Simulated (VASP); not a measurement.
# Hf3N4 in VASP: single point with PBEsol

Aim: the single point of Hf3N4 with PBEsol.

All numbers are computed with VASP 6.6.1; they aren't measurements. Logs are shortened: lines on timing, memory, paths and dates and some standing lists are left out, and cuts for length are marked.

### 1 The cell of the first run

The cell holds a slab with vacuum, 7 atoms: a = 3.183 Å, b = 3.183 Å, c = 21.547 Å, α = 90.00°, β = 90.00°, γ = 90.00°.

### 2 Single point, PBEsol, collinear spin

INCAR

```
ALGO = Normal
DIPOL = 0.5 0.5 0.330
EDIFF = 1E-6
ENCUT = 520
GGA = PS
GGA_COMPAT = False
IDIPOL = 3
ISIF = 2
ISMEAR = 0
ISPIN = 2
LASPH = True
LCHARG = False
LDIPOL = True
LMAXMIX = 4
LORBIT = 11
LREAL = False
LWAVE = False
MAGMOM = 0 0 0 0 0 0 3
NBANDS = 38
NELM = 200
NELMDL = -8
PREC = Accurate
SIGMA = 0.1
```

KPOINTS

```
k-points
0
Gamma
  8 8 1
```

POSCAR

```
Hf3N4
1.0
    3.1832060685      0.0000000000      0.0000000000
    0.0000000000      3.1832060685      0.0000000000
    0.0000000000      0.0000000000     21.5465394234
Hf N
3 4
Direct
    0.5000000000      0.5000000000      0.1856446607
    0.0000000000      0.0000000000      0.2883707341
    0.5000000000      0.5000000000      0.3869148661
    0.0000000000      0.0000000000      0.1856446607
    0.5000000000      0.5000000000      0.2862821398
    0.0000000000      0.0000000000      0.3966548528
    0.2500000000      0.2500000000      0.5827636251
```

Potentials or basis: VASP PAW PBE potentials, release 64 (Hf_pv, N).

Run with:

```
$ cat potpaw_PBE.64/Hf_pv/POTCAR potpaw_PBE.64/N/POTCAR > POTCAR
$ mpirun -np 1 vasp_std > vasp.out
```

OUTCAR:

```text
EDIFF = 1E-6
   ENCUT = 520
   GGA = PS
   ISIF = 2
   ISMEAR = 0
   ISPIN = 2
   LASPH = True
   LORBIT = 11
   LREAL = False
   NELM = 200
   NELMDL = -8
   PREC = Accurate

 ion  position               nearest neighbor table
   1  0.500  0.500  0.186-   5 2.17   4 2.25   4 2.25   4 2.25   4 2.25   2 3.16   2 3.16   2 3.16
                             2 3.16
   2  0.000  0.000  0.288-   4 2.21   5 2.25   5 2.25   5 2.25   5 2.25   6 2.33   3 3.09   3 3.09
                             3 3.09   3 3.09   1 3.16   1 3.16   1 3.16   1 3.16
   3  0.500  0.500  0.387-   5 2.17   6 2.26   6 2.26   6 2.26   6 2.26   2 3.09   2 3.09   2 3.09
                             2 3.09
   4  0.000  0.000  0.186-   2 2.21   1 2.25   1 2.25   1 2.25   1 2.25
   5  0.500  0.500  0.286-   3 2.17   1 2.17   2 2.25   2 2.25   2 2.25   2 2.25
   6  0.000  0.000  0.397-   3 2.26   3 2.26   3 2.26   3 2.26   2 2.33
   7  0.250  0.250  0.583-

  LATTYP: Found a simple tetragonal cell.
 ALAT       =     3.1832060685
 C/A-ratio  =     6.7688170228

  Lattice vectors:

 A1 = (   3.1832060685,   0.0000000000,   0.0000000000)
 A2 = (   0.0000000000,   3.1832060685,   0.0000000000)
 A3 = (   0.0000000000,   0.0000000000,  21.5465394234)

Analysis of symmetry for initial positions (statically):
=====================================================================
 Subroutine PRICEL returns:
 Original cell was already a primitive cell.

 Routine SETGRP: Setting up the symmetry group for a
 simple tetragonal supercell.

 Subroutine GETGRP returns: Found  2 space group operations
 (whereof  2 operations were pure point group operations)
 out of a pool of 16 trial point group operations.

The static configuration has the point symmetry C_1h.

Analysis of symmetry for dynamics (positions and initial velocities):
=====================================================================
 Subroutine PRICEL returns:
 Original cell was already a primitive cell.

 Routine SETGRP: Setting up the symmetry group for a
 simple tetragonal supercell.

 Subroutine GETGRP returns: Found  2 space group operations
 (whereof  2 operations were pure point group operations)
 out of a pool of 16 trial point group operations.

The dynamic configuration has the point symmetry C_1h.

Analysis of structural, dynamic, and magnetic symmetry:
=====================================================================
 Subroutine PRICEL returns:
 Original cell was already a primitive cell.

 Routine SETGRP: Setting up the symmetry group for a
 simple tetragonal supercell.

 Subroutine GETGRP returns: Found  2 space group operations
 (whereof  2 operations were pure point group operations)
 out of a pool of 16 trial point group operations.

The overall configuration has the point symmetry C_1h.

 Subroutine INISYM returns: Found  2 space group operations
 (whereof  2 operations are pure point group operations),
 and found     1 'primitive' translations

----------------------------------------------------------------------------------------

                                     Primitive cell

  volume of cell :     218.3268

  direct lattice vectors                    reciprocal lattice vectors
     3.183206069  0.000000000  0.000000000     0.314148685  0.000000000  0.000000000
     0.000000000  3.183206069  0.000000000     0.000000000  0.314148685  0.000000000
     0.000000000  0.000000000 21.546539423     0.000000000  0.000000000  0.046411165

  length of vectors
     3.183206069  3.183206069 21.546539423     0.314148685  0.314148685  0.046411165

  position of ions in fractional coordinates (direct lattice)
     0.500000000  0.500000000  0.185644661
     0.000000000  0.000000000  0.288370734
     0.500000000  0.500000000  0.386914866
     0.000000000  0.000000000  0.185644661
     0.500000000  0.500000000  0.286282140
     0.000000000  0.000000000  0.396654853
     0.250000000  0.250000000  0.582763625

  ion indices of the primitive-cell ions
   primitive index   ion index
                 1           1
                 2           2
                 3           3
                 4           4
                 5           5
                 6           6
                 7           7

----------------------------------------------------------------------------------------

 KPOINTS: k-points

Automatic generation of k-mesh.
 Grid dimensions read from file:
 generate k-points for:    8    8    1

 Generating k-lattice:

  Cartesian coordinates                     Fractional coordinates (reciprocal lattice)
     0.039268586  0.000000000  0.000000000     0.125000000  0.000000000  0.000000000
     0.000000000  0.039268586  0.000000000     0.000000000  0.125000000  0.000000000
     0.000000000  0.000000000  0.046411165     0.000000000  0.000000000  1.000000000

  Length of vectors
     0.039268586  0.039268586  0.046411165

  Shift w.r.t. Gamma in fractional coordinates (k-lattice)
     0.000000000  0.000000000  0.000000000

 Subroutine IBZKPT returns following result:
 ===========================================

 Found     21 irreducible k-points:

 Following reciprocal coordinates:
            Coordinates               Weight
  0.000000  0.000000  0.000000      1.000000
  0.125000  0.000000  0.000000      4.000000
  0.250000  0.000000  0.000000      4.000000
  0.375000  0.000000  0.000000      4.000000
  0.500000  0.000000  0.000000      2.000000
  0.125000  0.125000  0.000000      2.000000
[... 13 lines left out ...]
  0.500000  0.375000  0.000000      4.000000
  0.500000  0.500000  0.000000      1.000000
   k-points           NKPTS =     21   k-points in BZ     NKDIM =     21   number of bands    NBANDS=     38
   number of dos      NEDOS =    301   number of ions     NIONS =      7
   total plane-waves  NPLWV =  92160
   dimension x,y,z NGX =    24 NGY =   24 NGZ =  160
   dimension x,y,z NGXF=    48 NGYF=   48 NGZF=  320
   ions per type =               3   4
   NGX,Y,Z   is equivalent  to a cutoff of  12.53, 12.53, 12.35 a.u.
   NGXF,Y,Z  is equivalent  to a cutoff of  25.07, 25.07, 24.69 a.u.
 SYSTEM =  unknown system
   PREC   = accura    normal or accurate (medium, high low for compatibility)
   ISTART =      0    job   : 0-new  1-cont  2-samecut
   ICHARG =      2    charge: 1-file 2-atom 10-const
   ISPIN  =      2    spin polarized calculation?
   LNONCOLLINEAR =      F non collinear calculations
   LSORBIT =      F    spin-orbit coupling
   LASPH  =      T    aspherical Exc in radial PAW
   ENCUT  =  520.0 eV  38.22 Ry    6.18 a.u.   5.92  5.92 40.06*2*pi/ulx,y,z
   NELM   =    200;   NELMIN=  2; NELMDL= -8     # of ELM steps
   EDIFF  = 0.1E-05   stopping-criterion for ELM
   LREAL  =      F    real-space projection
   EDIFFG = 0.1E-04   stopping-criterion for IOM
   NSW    =      0    number of steps for IOM
   IBRION =     -1    ionic relax: 0-MD 1-quasi-New 2-CG
   NFREE  =      0    steps in history (QN), initial steepest desc. (CG)
   ISIF   =      2    stress and relaxation
   ISYM   =      2    0-nonsym 1-usesym 2-fastsym
   POTIM  = 0.5000    time-step for ionic-motion
   TEBEG  =    0.0;   TEEND  =   0.0 temperature during run
   PSTRESS=    0.0 pullay stress
   NELECT =      50.0000    total number of electrons
   NUPDOWN=      -1.0000    fix difference up-down
   EMIN   =  10.00;   EMAX   =-10.00  energy-range for DOS
   EFERMI =   0.00;   METHOD = LEGACY
   ISMEAR =     0;   SIGMA  =   0.10  broadening in eV -4-tet -1-fermi 0-gaus
   EFERMI_NEDOS =   21; number of points for ismear=-14 and -15
   IALGO  =     38    algorithm
   IMIX   =      4    mixing-type and parameters
     AMIX     =   0.40;   BMIX     =  1.00
     AMIX_MAG =   1.60;   BMIX_MAG =  1.00
  volume/ion in A,a.u.               =      31.19       210.48
  Fermi-wavevector in a.u.,A,eV,Ry     =   1.001603  1.892756 13.649494  1.003210
  Thomas-Fermi vector in A             =   2.134036
   LORBIT       =     11    0 simple, 1 ext, 2 COOP (PROOUT), +10 PAW based schemes
   GGA     = PS    functional components
   LHFCALC =     F    Hartree Fock is set to
   AEXX    =    0.0000 exact exchange contribution
   IVDW    =     0    specifies the selected vdW correction
   LEPSILON=     F    determine dielectric tensor
   LRPA    =     F    only Hartree local field effects (RPA)
 spin polarized calculation
 Gauss-broadening in eV      SIGMA  =   0.10
  energy-cutoff  :      520.00
  volume of cell :      218.33
 maximum number of plane-waves:      5920
   NGX = 11   NGY = 11   NGZ = 81

 dipolmoment           0.000000      0.000000     -0.250056 electrons x Angstroem

 number of electron      49.9999987 magnetization       2.8146098

 dipolmoment           0.000000      0.000000      0.133962 electrons x Angstroem

 Free energy of the ion-electron system (eV)
  ---------------------------------------------------
  ext. energy  EPLUGINS =         0.00000000
  ---------------------------------------------------
  free energy    TOTEN  =       -69.92697072 eV

  energy without entropy =      -69.90859957  energy(sigma->0) =      -69.91778515

 E-fermi :   0.2435     XC(G=0):  -5.7970

 val. band max:        0.2249736708   @ k =   0.1250   0.0000   0.0000
 cond. band min:       0.2563178337   @ k =  -0.1250   0.2500   0.0000
 fundamental gap:      0.0313441630
 Fermi energy:         0.2435430593

 spin component 1

 k-point     1 :       0.0000    0.0000    0.0000
  band No.  band energies     occupation
      1     -31.7866      1.00000
      2     -31.5680      1.00000
      3     -31.2243      1.00000
      4     -31.2243      1.00000
      5     -31.0199      1.00000
      6     -31.0199      1.00000
[... 29 lines left out ...]
     36       3.2359      0.00000
     37       3.2594      0.00000
[... 768 lines left out ...]
      6     -31.4003      1.00000
[... 29 lines left out ...]
     36       5.7969      0.00000
     37       5.9340      0.00000
 Fermi energy:         0.2435430593

 spin component 2

 k-point     1 :       0.0000    0.0000    0.0000
  band No.  band energies     occupation
      1     -31.8033      1.00000
      2     -31.5766      1.00000
      3     -31.2321      1.00000
      4     -31.2321      1.00000
      5     -31.0241      1.00000
      6     -31.0241      1.00000
[... 29 lines left out ...]
     36       3.2126      0.00000
     37       3.2135      0.00000
[... 768 lines left out ...]
      6     -31.4083      1.00000
[... 29 lines left out ...]
     36       5.7841      0.00000
     37       5.9230      0.00000
 [bands above 37 left out]

------------------------ aborting loop because EDIFF is reached ----------------------------------------

 vacuum level on the upper side and lower side of the slab       (xc-potential included)         0.938        -1.445

  FORCE on cell =-STRESS in cart. coord.  units (eV):
  Direction    XX          YY          ZZ          XY          YZ          ZX
  --------------------------------------------------------------------------------------
  -------------------------------------------------------------------------------------
  Total       -6.4814623     -6.4814623     -1.0482350     -0.0006988      0.0187560      0.0187560
  in kB      -47.5638002    -47.5638002     -7.6924064     -0.0051279      0.1376398      0.1376398
  external PRESSURE =     -34.2733356 kB  Pullay stress =       0.0000000 kB

 VOLUME and BASIS-vectors are now :
 -----------------------------------------------------------------------------
  energy-cutoff  :      520.00
  volume of cell :      218.33
      direct lattice vectors                 reciprocal lattice vectors
     3.183206069  0.000000000  0.000000000     0.314148685  0.000000000  0.000000000
     0.000000000  3.183206069  0.000000000     0.000000000  0.314148685  0.000000000
     0.000000000  0.000000000 21.546539423     0.000000000  0.000000000  0.046411165

 POSITION                                       TOTAL-FORCE (eV/Angst)
 -----------------------------------------------------------------------------------
      1.59160      1.59160      4.00000         0.000098      0.000098      1.343657
      0.00000      0.00000      6.21339        -0.000908     -0.000908      0.100464
      1.59160      1.59160      8.33668        -0.001961     -0.001961      0.301562
      0.00000      0.00000      4.00000        -0.000148     -0.000148     -1.207691
      1.59160      1.59160      6.16839         0.000366      0.000366     -0.123964
      0.00000      0.00000      8.54654        -0.001602     -0.001602     -0.317729
      0.79580      0.79580     12.55654         0.004156      0.004156     -0.096298
 -----------------------------------------------------------------------------------
    total drift:                                0.000084      0.000084     -0.000357

  FREE ENERGIE OF THE ION-ELECTRON SYSTEM (eV)
  ---------------------------------------------------
  free  energy   TOTEN  =       -69.9269707220 eV

  energy  without entropy=      -69.9085995680  energy(sigma->0) =      -69.91778515

 vacuum level on the upper side and lower side of the slab         5.448         3.002

 total charge

# of ion       s       p       d       tot
------------------------------------------
    1        0.297   6.513   1.689   8.499
    2        0.296   6.602   1.861   8.759
    3        0.294   6.522   1.699   8.516
    4        1.235   2.452   0.000   3.687
    5        1.232   2.506   0.000   3.738
    6        1.234   2.424   0.000   3.658
    7        1.355   1.923   0.000   3.278
--------------------------------------------------
tot          5.944  28.942   5.250  40.136

 magnetization (x)

# of ion       s       p       d       tot
------------------------------------------
    1       -0.003  -0.004  -0.015  -0.022
    2       -0.000   0.000  -0.010  -0.010
    3       -0.001  -0.001  -0.008  -0.010
    4       -0.001   0.000   0.000  -0.001
    5       -0.001   0.000   0.000  -0.000
    6       -0.000   0.003   0.000   0.003
    7        0.038   1.852   0.000   1.890
--------------------------------------------------
tot          0.031   1.852  -0.032   1.850
```

Wall time 28 min (1 thread of Intel Xeon 8259CL, shared host); peak memory 0.53 GiB.

Results:

```yaml
Free_energy: -69.9270 eV
Largest_force: 1.344 eV/Å
Net_moment: 2.81 μB per cell
Site_moments: Hf -0.02, -0.01 (each value once); N -0.00, +0.00, +1.89 (each value once) μB
Valence_electrons_inside_the_program's_atomic_spheres: Hf 8.50, 8.76, 8.52; N 3.69, 3.74, 3.66, 3.28
```

Forces in eV/Å, atoms in the order of the input:
```
Hf   0.000  0.000  1.344
Hf  -0.001 -0.001  0.100
Hf  -0.002 -0.002  0.302
N    0.000  0.000 -1.208
N    0.000  0.000 -0.124
N   -0.002 -0.002 -0.318
N    0.004  0.004 -0.096
```

Caveat: the PAW data sets were made with another functional, which shifts forces and pressure a little; spin-orbit coupling is left out, which moves the levels of the heavy elements.
